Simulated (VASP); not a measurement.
# W (Pbcm) in VASP: a series of runs, part 2 of 2

VASP 6.6.1.

### Step 3. Relaxation of cell and atoms, PBE

This run uses another cell than the first one, of 16.82 Å³/atom.

Input file INCAR:

```
PREC     = Accurate       # precision mode
ENCUT    = 600            # plane-wave cutoff, eV
EDIFF    = 1E-6           # SCF threshold, eV
ISMEAR   = -1             # smearing method
SIGMA    = 0.05           # smearing width, eV
LREAL    = F              # projectors in reciprocal space
LASPH    = T              # aspherical terms in the spheres
NELM     = 100            # most SCF steps
ALGO     = Normal         # electronic algorithm
ISIF     = 3              # what is computed and relaxed
LWAVE    = F              # write WAVECAR
LCHARG   = F              # write CHGCAR
GGA      = PE             # functional
IBRION   = 2              # ionic algorithm
NSW      = 60             # ionic steps
EDIFFG   = -0.01          # ionic threshold
```

Input file KPOINTS:

```
regular mesh
0
Gamma
  7 5 5
```

Input file POSCAR:

```
W
1.0
    2.8096620000      0.0000000000      0.0000000000
    0.0000000000      4.8638700000      0.0000000000
    0.0000000000      0.0000000000      4.9236950000
W
4
Direct
    0.7931720000      0.9368430000      0.7500000000
    0.2068280000      0.4368430000      0.7500000000
    0.2068280000      0.0631570000      0.2500000000
    0.7931720000      0.5631570000      0.2500000000
```

Potentials or basis: VASP PAW PBE potentials, release 64 (W_sv).

On the command line:

```
$ cat potpaw_PBE.64/W_sv/POTCAR > POTCAR
$ mpirun -np 1 vasp_std > vasp.out
```

OUTCAR:

```text
PREC = Accurate
   ENCUT = 600
   EDIFF = 1E-6
   ISMEAR = -1
   LREAL = F
   LASPH = T
   NELM = 100
   ISIF = 3
   GGA = PE
   IBRION = 2
   NSW = 60
   EDIFFG = -0.01

 ion  position               nearest neighbor table
   1  0.793  0.937  0.750-   2 2.70   2 2.70   3 2.79   3 2.79   2 2.94   2 2.94   3 3.03   3 3.03
                             4 3.06   4 3.06
   2  0.207  0.437  0.750-   1 2.70   1 2.70   4 2.79   4 2.79   1 2.94   1 2.94   4 3.03   4 3.03
                             3 3.06   3 3.06
   3  0.207  0.063  0.250-   4 2.70   4 2.70   1 2.79   1 2.79   4 2.94   4 2.94   1 3.03   1 3.03
                             2 3.06   2 3.06
   4  0.793  0.563  0.250-   3 2.70   3 2.70   2 2.79   2 2.79   3 2.94   3 2.94   2 3.03   2 3.03
                             1 3.06   1 3.06

  LATTYP: Found a simple orthorhombic cell.
 ALAT       =     2.8096620000
 B/A-ratio  =     1.7311228183
 C/A-ratio  =     1.7524154151

  Lattice vectors:

 A1 = (   2.8096620000,   0.0000000000,   0.0000000000)
 A2 = (   0.0000000000,   4.8638700000,   0.0000000000)
 A3 = (   0.0000000000,   0.0000000000,   4.9236950000)

Analysis of symmetry for initial positions (statically):
=====================================================================
 Subroutine PRICEL returns:
 Original cell was already a primitive cell.

 Routine SETGRP: Setting up the symmetry group for a
 simple orthorhombic supercell.

 Subroutine GETGRP returns: Found  8 space group operations
 (whereof  2 operations were pure point group operations)
 out of a pool of  8 trial point group operations.

The static configuration has the point symmetry S_2 .
 The point group associated with its full space group is D_2h.

Analysis of symmetry for dynamics (positions and initial velocities):
=====================================================================
 Subroutine PRICEL returns:
 Original cell was already a primitive cell.

 Routine SETGRP: Setting up the symmetry group for a
 simple orthorhombic supercell.

 Subroutine GETGRP returns: Found  8 space group operations
 (whereof  2 operations were pure point group operations)
 out of a pool of  8 trial point group operations.

The dynamic configuration has the point symmetry S_2 .
 The point group associated with its full space group is D_2h.

 Subroutine INISYM returns: Found  8 space group operations
 (whereof  2 operations are pure point group operations),
 and found     1 'primitive' translations

----------------------------------------------------------------------------------------

                                     Primitive cell

  volume of cell :      67.2864

  direct lattice vectors                    reciprocal lattice vectors
     2.809662000  0.000000000  0.000000000     0.355914697  0.000000000  0.000000000
     0.000000000  4.863870000  0.000000000     0.000000000  0.205597600  0.000000000
     0.000000000  0.000000000  4.923695000     0.000000000  0.000000000  0.203099501

  length of vectors
     2.809662000  4.863870000  4.923695000     0.355914697  0.205597600  0.203099501

  position of ions in fractional coordinates (direct lattice)
     0.793172000  0.936843000  0.750000000
     0.206828000  0.436843000  0.750000000
[... 74 lines left out ...]
   ICHARG =      2    charge: 1-file 2-atom 10-const
   ISPIN  =      1    spin polarized calculation?
   LNONCOLLINEAR =      F non collinear calculations
   LSORBIT =      F    spin-orbit coupling
   LASPH  =      T    aspherical Exc in radial PAW
   ENCUT  =  600.0 eV  44.10 Ry    6.64 a.u.   5.61  9.71  9.83*2*pi/ulx,y,z
   NELM   =    100;   NELMIN=  2; NELMDL= -5     # of ELM steps
   EDIFF  = 0.1E-05   stopping-criterion for ELM
   LREAL  =      F    real-space projection
   EDIFFG = -.1E-01   stopping-criterion for IOM
   NSW    =     60    number of steps for IOM
   IBRION =      2    ionic relax: 0-MD 1-quasi-New 2-CG
   NFREE  =      1    steps in history (QN), initial steepest desc. (CG)
   ISIF   =      3    stress and relaxation
   ISYM   =      2    0-nonsym 1-usesym 2-fastsym
   POTIM  = 0.5000    time-step for ionic-motion
   TEBEG  =    0.0;   TEEND  =   0.0 temperature during run
   PSTRESS=    0.0 pullay stress
   NELECT =      56.0000    total number of electrons
   NUPDOWN=      -1.0000    fix difference up-down
   EMIN   =  10.00;   EMAX   =-10.00  energy-range for DOS
   EFERMI =   0.00;   METHOD = LEGACY
   ISMEAR =    -1;   SIGMA  =   0.05  broadening in eV -4-tet -1-fermi 0-gaus
   EFERMI_NEDOS =   21; number of points for ismear=-14 and -15
   IALGO  =     38    algorithm
   IMIX   =      4    mixing-type and parameters
     AMIX     =   0.40;   BMIX     =  1.00
     AMIX_MAG =   1.60;   BMIX_MAG =  1.00
  volume/ion in A,a.u.               =      16.82       113.52
  Fermi-wavevector in a.u.,A,eV,Ry     =   1.539909  2.910006 32.263772  2.371320
  Thomas-Fermi vector in A             =   2.646071
   LORBIT       =      0    0 simple, 1 ext, 2 COOP (PROOUT), +10 PAW based schemes
   GGA     = PE    functional components
   LHFCALC =     F    Hartree Fock is set to
   AEXX    =    0.0000 exact exchange contribution
   IVDW    =     0    specifies the selected vdW correction
   LEPSILON=     F    determine dielectric tensor
   LRPA    =     F    only Hartree local field effects (RPA)
 conjugate gradient relaxation of ions
 non-spin polarized calculation
  energy-cutoff  :      600.00
  volume of cell :       67.29
 maximum number of plane-waves:      2260
 NGX is ok and might be reduce to    24

--------------------------------------- Ionic step        1  -------------------------------------------

 number of electron      56.0000012 magnetization

 Free energy of the ion-electron system (eV)
  ---------------------------------------------------
  ext. energy  EPLUGINS =         0.00000000
  ---------------------------------------------------
  free energy    TOTEN  =       -49.83189030 eV

  energy without entropy =      -49.79737934  energy(sigma->0) =      -49.81463482

------------------------ aborting loop because EDIFF is reached ----------------------------------------

  FORCE on cell =-STRESS in cart. coord.  units (eV):
  Direction    XX          YY          ZZ          XY          YZ          ZX
  --------------------------------------------------------------------------------------
  -------------------------------------------------------------------------------------
  Total       -1.7042739     -0.7258371     -0.5851955     -0.0000000      0.0000000      0.0000000
  in kB      -40.5810037    -17.2831366    -13.9342756     -0.0000000      0.0000000      0.0000000
  external PRESSURE =     -23.9328053 kB  Pullay stress =       0.0000000 kB
[... 95 lines left out ...]
  FREE ENERGIE OF THE ION-ELECTRON SYSTEM (eV)
  ---------------------------------------------------
  free  energy   TOTEN  =       -49.8388205539 eV

  energy  without entropy=      -49.8065443781  energy(sigma->0) =      -49.82268247

[... ionic steps 4 to 48 ...]

--------------------------------------- Ionic step       49  -------------------------------------------

 number of electron      55.9999996 magnetization

------------------------ aborting loop because EDIFF is reached ----------------------------------------
[... 71 lines left out ...]
--------------------------------------- Ionic step       51  -------------------------------------------

 number of electron      55.9999996 magnetization

 Free energy of the ion-electron system (eV)
  ---------------------------------------------------
  ext. energy  EPLUGINS =         0.00000000
  ---------------------------------------------------
  free energy    TOTEN  =       -50.18123771 eV

  energy without entropy =      -50.15741322  energy(sigma->0) =      -50.16932547

 E-fermi :  10.5916     XC(G=0): -13.3441

 val. band max:       10.5629396510   @ k =   0.2857   0.4000   0.0000
 cond. band min:      10.6029996476   @ k =   0.0000   0.2000   0.0000
 fundamental gap:      0.0400599966
 Fermi energy:        10.5915553747

 k-point     1 :       0.0000    0.0000    0.0000
  band No.  band energies     occupation
      1     -63.3945      2.00000
      2     -63.3088      2.00000
      3     -63.3061      2.00000
      4     -63.2812      2.00000
      5     -28.1091      2.00000
      6     -27.9955      2.00000
[... 853 lines left out ...]
     32      13.3806      0.00000
     33      14.1989      0.00000

 [... further k-points ...]

------------------------ aborting loop because EDIFF is reached ----------------------------------------

  FORCE on cell =-STRESS in cart. coord.  units (eV):
  Direction    XX          YY          ZZ          XY          YZ          ZX
  --------------------------------------------------------------------------------------
  -------------------------------------------------------------------------------------
  Total       -0.0390351     -0.0192434     -0.0176705      0.0000000      0.0000000      0.0000000
  in kB       -0.9406416     -0.4637154     -0.4258134      0.0000000      0.0000000      0.0000000
  external PRESSURE =      -0.6100568 kB  Pullay stress =       0.0000000 kB
[... 19 lines left out ...]
  FREE ENERGIE OF THE ION-ELECTRON SYSTEM (eV)
  ---------------------------------------------------
  free  energy   TOTEN  =       -50.1812377138 eV

  energy  without entropy=      -50.1574132206  energy(sigma->0) =      -50.16932547

 reached required accuracy - stopping structural energy minimisation
```

It took 19 min on 1 thread of Intel Xeon Platinum 8488C (Sapphire Rapids), shared host; peak memory 0.24 GiB.

Results:

```
Free energy                           : -50.1812 eV
Relaxed volume                        : 16.62 Å³/atom
Relaxed cell                          : a = 2.645 Å, b = 5.235 Å, c = 4.801 Å, α = 90.00°, β = 90.00°, γ = 90.00°
Space group after relaxing (to 0.1 Å) : Pbcm (No. 57)
Energy gained by relaxing             : 87.3 meV/atom
Ionic steps                           : 51
Pressure after relaxing               : -0.1 GPa
Largest force after relaxing          : 0.004 eV/Å
Band gap on the k mesh                : zero (bands 28 and 29 overlap by 0.83 eV)
```

Forces on the atoms (eV/Å):
```
W   -0.001 -0.004  0.000
W    0.001 -0.004  0.000
W    0.001  0.004  0.000
W   -0.001  0.004  0.000
```

The path:
```csv
step,energy change (eV),largest force (eV/Å),pressure (GPa),volume (Å³)
1,0.0000,0.0252,-2.39,67.29
3,-0.0069,0.0543,0.63,66.56
5,-0.0549,0.3390,3.18,66.09
7,-0.0556,0.3694,3.54,66.04
9,-0.0623,0.4377,2.96,66.22
11,-0.0629,0.4636,2.80,66.28
13,-0.0791,0.4625,0.67,66.73
15,-0.0983,0.4756,-2.17,67.32
17,-0.1628,0.5085,0.05,66.56
19,-0.2139,0.4910,3.63,65.55
21,-0.2880,0.3149,2.05,65.78
23,-0.3114,0.2108,1.15,65.94
25,-0.3231,0.1956,0.60,66.08
27,-0.3392,0.1650,-0.70,66.50
29,-0.3418,0.1321,0.88,66.16
31,-0.3464,0.0911,0.38,66.31
33,-0.3490,0.0264,-0.35,66.54
35,-0.3492,0.0081,0.15,66.45
37,-0.3493,0.0060,-0.03,66.50
39,-0.3493,0.0081,-0.13,66.51
41,-0.3493,0.0064,-0.11,66.50
43,-0.3493,0.0075,0.13,66.45
45,-0.3493,0.0063,0.04,66.46
47,-0.3493,0.0068,0.13,66.45
49,-0.3493,0.0052,0.07,66.47
51,-0.3493,0.0045,-0.06,66.49
```

Final structure:
```yaml
crystal:
  lattice:
    - [2.64527, 0.00000, 0.00000]
    - [0.00000, 5.23477, 0.00000]
    - [0.00000, 0.00000, 4.80145]
  atoms:
    - { symbol: W, position: [0.80681, 0.90338, 0.75000] }
    - { symbol: W, position: [0.19319, 0.40338, 0.75000] }
    - { symbol: W, position: [0.19319, 0.09662, 0.25000] }
    - { symbol: W, position: [0.80681, 0.59662, 0.25000] }
```

Caveat: spin-orbit coupling is left out, which moves the levels of the heavy elements.

The gap in the log of VASP goes by the Fermi energy; the results here count the filled bands.